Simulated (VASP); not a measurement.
# W (Fm-3m) in VASP: single point with PBE

Aim: the single point of W with PBE.

All numbers are computed with VASP 6.6.1; they aren't measurements. Logs are shortened: lines on timing, memory, paths and dates and some standing lists are left out, and cuts for length are marked.

### 1 The cell of the first run

It takes space group Fm-3m (No. 225, cubic). The conventional cell has a = 3.749 Å, b = 3.749 Å, c = 3.749 Å, α = 90.00°, β = 90.00°, γ = 90.00°. W (site symmetry m-3m) has 12 W at 2.65 Å within 3.5 Å.

This isn't the form of W at room conditions, which is bcc.

### 2 Single point, PBE (13.17 Å³/atom)

The input, INCAR:

```
ALGO = Normal
EDIFF = 1E-6
ENCUT = 500
GGA = PE
GGA_COMPAT = F
ISIF = 2
ISMEAR = -1
LASPH = T
LCHARG = F
LREAL = F
LWAVE = F
NBANDS = 13
NELM = 120
PREC = Accurate
SIGMA = 0.08
```

The input, KPOINTS:

```
k-points
0
Gamma
  18 18 18
```

The input, POSCAR:

```
W
1.0
    0.0000000000      1.8742651197      1.8742651197
    1.8742651197      0.0000000000      1.8742651197
    1.8742651197      1.8742651197      0.0000000000
W
1
Direct
    0.0000000000      0.0000000000      0.0000000000
```

Potentials or basis: VASP PAW PBE potentials, release 64 (W_sv).

Started as:

```sh
$ cat potpaw_PBE.64/W_sv/POTCAR > POTCAR
$ mpirun -np 1 vasp_std > vasp.out
```

OUTCAR:

```text
EDIFF = 1E-6
   ENCUT = 500
   GGA = PE
   ISIF = 2
   ISMEAR = -1
   LASPH = T
   LREAL = F
   NELM = 120
   PREC = Accurate

 ion  position               nearest neighbor table
   1  0.000  0.000  0.000-

  LATTYP: Found a face centered cubic cell.
 ALAT       =     3.7485302394

  Lattice vectors:

 A1 = (   0.0000000000,   1.8742651197,   1.8742651197)
 A2 = (   1.8742651197,   0.0000000000,   1.8742651197)
 A3 = (   1.8742651197,   1.8742651197,   0.0000000000)

Analysis of symmetry for initial positions (statically):
=====================================================================
 Subroutine PRICEL returns:
 Original cell was already a primitive cell.

 Routine SETGRP: Setting up the symmetry group for a
 face centered cubic supercell.

 Subroutine GETGRP returns: Found 48 space group operations
 (whereof 48 operations were pure point group operations)
 out of a pool of 48 trial point group operations.

The static configuration has the point symmetry O_h .

Analysis of symmetry for dynamics (positions and initial velocities):
=====================================================================
 Subroutine PRICEL returns:
 Original cell was already a primitive cell.

 Routine SETGRP: Setting up the symmetry group for a
 face centered cubic supercell.

 Subroutine GETGRP returns: Found 48 space group operations
 (whereof 48 operations were pure point group operations)
 out of a pool of 48 trial point group operations.

The dynamic configuration has the point symmetry O_h .

 Subroutine INISYM returns: Found 48 space group operations
 (whereof 48 operations are pure point group operations),
 and found     1 'primitive' translations

----------------------------------------------------------------------------------------

                                     Primitive cell

  volume of cell :      13.1681

  direct lattice vectors                    reciprocal lattice vectors
     0.000000000  1.874265120  1.874265120    -0.266771224  0.266771224  0.266771224
     1.874265120  0.000000000  1.874265120     0.266771224 -0.266771224  0.266771224
     1.874265120  1.874265120  0.000000000     0.266771224  0.266771224 -0.266771224

  length of vectors
     2.650611152  2.650611152  2.650611152     0.462061314  0.462061314  0.462061314

  position of ions in fractional coordinates (direct lattice)
     0.000000000  0.000000000  0.000000000

  ion indices of the primitive-cell ions
   primitive index   ion index
                 1           1

----------------------------------------------------------------------------------------

 KPOINTS: k-points

Automatic generation of k-mesh.
 Grid dimensions read from file:
 generate k-points for:   18   18   18

 Generating k-lattice:

  Cartesian coordinates                     Fractional coordinates (reciprocal lattice)
    -0.014820624  0.014820624  0.014820624     0.055555556  0.000000000  0.000000000
     0.014820624 -0.014820624  0.014820624     0.000000000  0.055555556  0.000000000
     0.014820624  0.014820624 -0.014820624     0.000000000  0.000000000  0.055555556

  Length of vectors
     0.025670073  0.025670073  0.025670073

  Shift w.r.t. Gamma in fractional coordinates (k-lattice)
     0.000000000  0.000000000  0.000000000

 Subroutine IBZKPT returns following result:
 ===========================================

 Found    195 irreducible k-points:

 Following reciprocal coordinates:
            Coordinates               Weight
  0.000000  0.000000  0.000000      1.000000
  0.055556  0.000000  0.000000      8.000000
  0.111111  0.000000  0.000000      8.000000
  0.166667  0.000000  0.000000      8.000000
  0.222222  0.000000  0.000000      8.000000
  0.277778  0.000000  0.000000      8.000000
[... 16 lines left out ...]
 -0.277778  0.055556  0.000000     24.000000
 -0.222222  0.055556  0.000000     24.000000
 [... further k-points ...]
   k-points           NKPTS =    195   k-points in BZ     NKDIM =    195   number of bands    NBANDS=     13
   number of dos      NEDOS =    301   number of ions     NIONS =      1
   total plane-waves  NPLWV =   8000
   dimension x,y,z NGX =    20 NGY =   20 NGZ =   20
   dimension x,y,z NGXF=    40 NGYF=   40 NGZF=   40
   ions per type =               1
   NGX,Y,Z   is equivalent  to a cutoff of  12.54, 12.54, 12.54 a.u.
   NGXF,Y,Z  is equivalent  to a cutoff of  25.09, 25.09, 25.09 a.u.
 SYSTEM =  unknown system
   PREC   = accura    normal or accurate (medium, high low for compatibility)
   ISTART =      0    job   : 0-new  1-cont  2-samecut
   ICHARG =      2    charge: 1-file 2-atom 10-const
   ISPIN  =      1    spin polarized calculation?
   LNONCOLLINEAR =      F non collinear calculations
   LSORBIT =      F    spin-orbit coupling
   LASPH  =      T    aspherical Exc in radial PAW
   ENCUT  =  500.0 eV  36.75 Ry    6.06 a.u.   4.83  4.83  4.83*2*pi/ulx,y,z
   NELM   =    120;   NELMIN=  2; NELMDL= -5     # of ELM steps
   EDIFF  = 0.1E-05   stopping-criterion for ELM
   LREAL  =      F    real-space projection
[... 7 lines left out ...]
   TEBEG  =    0.0;   TEEND  =   0.0 temperature during run
   PSTRESS=    0.0 pullay stress
   NELECT =      14.0000    total number of electrons
   NUPDOWN=      -1.0000    fix difference up-down
   EMIN   =  10.00;   EMAX   =-10.00  energy-range for DOS
   EFERMI =   0.00;   METHOD = LEGACY
   ISMEAR =    -1;   SIGMA  =   0.08  broadening in eV -4-tet -1-fermi 0-gaus
   EFERMI_NEDOS =   21; number of points for ismear=-14 and -15
   IALGO  =     38    algorithm
   IMIX   =      4    mixing-type and parameters
     AMIX     =   0.40;   BMIX     =  1.00
     AMIX_MAG =   1.60;   BMIX_MAG =  1.00
  volume/ion in A,a.u.               =      13.17        88.86
  Fermi-wavevector in a.u.,A,eV,Ry     =   1.670872  3.157490 37.984921  2.791813
  Thomas-Fermi vector in A             =   2.756294
   LORBIT       =      0    0 simple, 1 ext, 2 COOP (PROOUT), +10 PAW based schemes
   GGA     = PE    functional components
   LHFCALC =     F    Hartree Fock is set to
   AEXX    =    0.0000 exact exchange contribution
   IVDW    =     0    specifies the selected vdW correction
   LEPSILON=     F    determine dielectric tensor
   LRPA    =     F    only Hartree local field effects (RPA)
 non-spin polarized calculation
  energy-cutoff  :      500.00
  volume of cell :       13.17
 maximum number of plane-waves:       347
   NGX =  9   NGY =  9   NGZ =  9

 number of electron      13.9999998 magnetization

 Free energy of the ion-electron system (eV)
  ---------------------------------------------------
  ext. energy  EPLUGINS =         0.00000000
  ---------------------------------------------------
  free energy    TOTEN  =       -11.62734602 eV

  energy without entropy =      -11.60772929  energy(sigma->0) =      -11.61753765

 E-fermi :  13.7869     XC(G=0): -14.7069

 val. band max:       13.7793318524   @ k =   0.2222   0.1111   0.0556
 cond. band min:      13.7886001447   @ k =  -0.3333   0.1667   0.0000
 fundamental gap:      0.0092682923
 Fermi energy:        13.7868921890

 k-point     1 :       0.0000    0.0000    0.0000
  band No.  band energies     occupation
      1     -59.5571      2.00000
      2     -22.7493      2.00000
      3     -22.7493      2.00000
      4     -22.7493      2.00000
      5       3.7242      2.00000
      6      12.8672      1.99998
      7      12.8672      1.99998
      8      12.8672      1.99998
      9      17.1194      0.00000
     10      17.1194      0.00000
     11      26.7636      0.00000
     12      33.1492      0.00000
     13      33.1492      0.00000

 k-point     2 :       0.0556    0.0000    0.0000
  band No.  band energies     occupation
      1     -59.5488      2.00000
      2     -22.8288      2.00000
      3     -22.7587      2.00000
      4     -22.7587      2.00000
      5       3.9055      2.00000
      6      12.7215      2.00000
      7      12.9521      1.99994
      8      12.9521      1.99994
      9      17.0251      0.00000
     10      17.0251      0.00000
     11      27.1296      0.00000
     12      32.4433      0.00000
     13      33.4904      0.00000

 k-point     3 :       0.1111    0.0000    0.0000
  band No.  band energies     occupation
      1     -59.5249      2.00000
      2     -23.0538      2.00000
      3     -22.7856      2.00000
      4     -22.7856      2.00000
      5       4.4202      2.00000
      6      12.3598      2.00000
      7      13.1731      1.99907
      8      13.1731      1.99907
      9      16.8108      0.00000
     10      16.8108      0.00000
     11      28.0908      0.00000
     12      31.1775      0.00000
     13      34.4719      0.00000

 k-point     4 :       0.1667    0.0000    0.0000
  band No.  band energies     occupation
      1     -59.4880      2.00000
      2     -23.3882      2.00000
      3     -22.8264      2.00000
      4     -22.8264      2.00000
      5       5.1747      2.00000
      6      11.9661      2.00000
      7      13.4131      1.98148
      8      13.4131      1.98148
      9      16.6725      0.00000
     10      16.6725      0.00000
     11      28.7339      0.00000
     12      30.7507      0.00000
     13      35.9937      0.00000

 k-point     5 :       0.2222    0.0000    0.0000
  band No.  band energies     occupation
      1     -59.4425      2.00000
      2     -23.7829      2.00000
      3     -22.8761      2.00000
      4     -22.8761      2.00000
      5       5.9926      2.00000
      6      11.7774      2.00000
      7      13.4837      1.95580
      8      13.4837      1.95580
      9      16.8700      0.00000
     10      16.8700      0.00000
     11      27.9321      0.00000
     12      32.2133      0.00000
     13      37.9422      0.00000
[... 257 lines left out ...]
 k-point    22 :      -0.3333    0.0556    0.0000
  band No.  band energies     occupation
      1     -59.3297      2.00000
      2     -24.6445      2.00000
      3     -23.0722      2.00000
      4     -22.9733      2.00000
      5       7.1064      2.00000
      6      12.7861      1.99999
      7      13.0262      1.99985
      8      13.0263      1.99985
      9      18.1547      0.00000
     10      19.6346      0.00000
     11      26.5347      0.00000
     12      32.2845      0.00000
     13      37.3114      0.00000

 k-point    23 :      -0.2778    0.0556    0.0000
  band No.  band energies     occupation
      1     -59.3730      2.00000
      2     -24.3100      2.00000
      3     -23.0292      2.00000
      4     -22.9209      2.00000
      5       6.9207      2.00000
      6      12.0761      2.00000
      7      13.1218      1.99951
      8      13.3260      1.99373
      9      17.1163      0.00000
     10      18.6508      0.00000
     11      27.1173      0.00000
     12      33.7529      0.00000
     13      38.2621      0.00000

 k-point    24 :      -0.2222    0.0556    0.0000
  band No.  band energies     occupation
      1     -59.4208      2.00000
      2     -23.9256      2.00000
      3     -22.9752      2.00000
      4     -22.8673      2.00000
      5       6.3901      2.00000
      6      11.6415      2.00000
      7      13.4028      1.98370
      8      13.5737      1.86977
      9      16.3452      0.00000
     10      17.8002      0.00000
     11      27.9666      0.00000
     12      32.8571      0.00000
     13      37.5583      0.00000

 [... further k-points ...]
[... 5 lines left out ...]
  --------------------------------------------------------------------------------------
  -------------------------------------------------------------------------------------
  Total        8.1608327      8.1608327      8.1608327     -0.0000000     -0.0000000     -0.0000000
  in kB      992.9376811    992.9376811    992.9376811     -0.0000000     -0.0000000     -0.0000000
  external PRESSURE =     992.9376811 kB  Pullay stress =       0.0000000 kB

 VOLUME and BASIS-vectors are now :
 -----------------------------------------------------------------------------
  energy-cutoff  :      500.00
  volume of cell :       13.17
      direct lattice vectors                 reciprocal lattice vectors
     0.000000000  1.874265120  1.874265120    -0.266771224  0.266771224  0.266771224
     1.874265120  0.000000000  1.874265120     0.266771224 -0.266771224  0.266771224
     1.874265120  1.874265120  0.000000000     0.266771224  0.266771224 -0.266771224

 POSITION                                       TOTAL-FORCE (eV/Angst)
 -----------------------------------------------------------------------------------
      0.00000      0.00000      0.00000         0.000000      0.000000      0.000000
 -----------------------------------------------------------------------------------
    total drift:                                0.000000      0.000000      0.000000

  FREE ENERGIE OF THE ION-ELECTRON SYSTEM (eV)
  ---------------------------------------------------
  free  energy   TOTEN  =       -11.6273460175 eV

  energy  without entropy=      -11.6077292859  energy(sigma->0) =      -11.61753765
```

It took 36 s on 1 thread of Intel Xeon 8481C, shared host; peak memory 0.15 GiB.

Results:

```yaml
Free_energy: -11.6273 eV
Pressure: 99.3 GPa
Band_gap_on_the_k_mesh: zero (bands 7 and 8 overlap by 5.62 eV)
```

Caveat: the cell stands under pressure; spin-orbit coupling is left out, which moves the levels of the heavy elements.
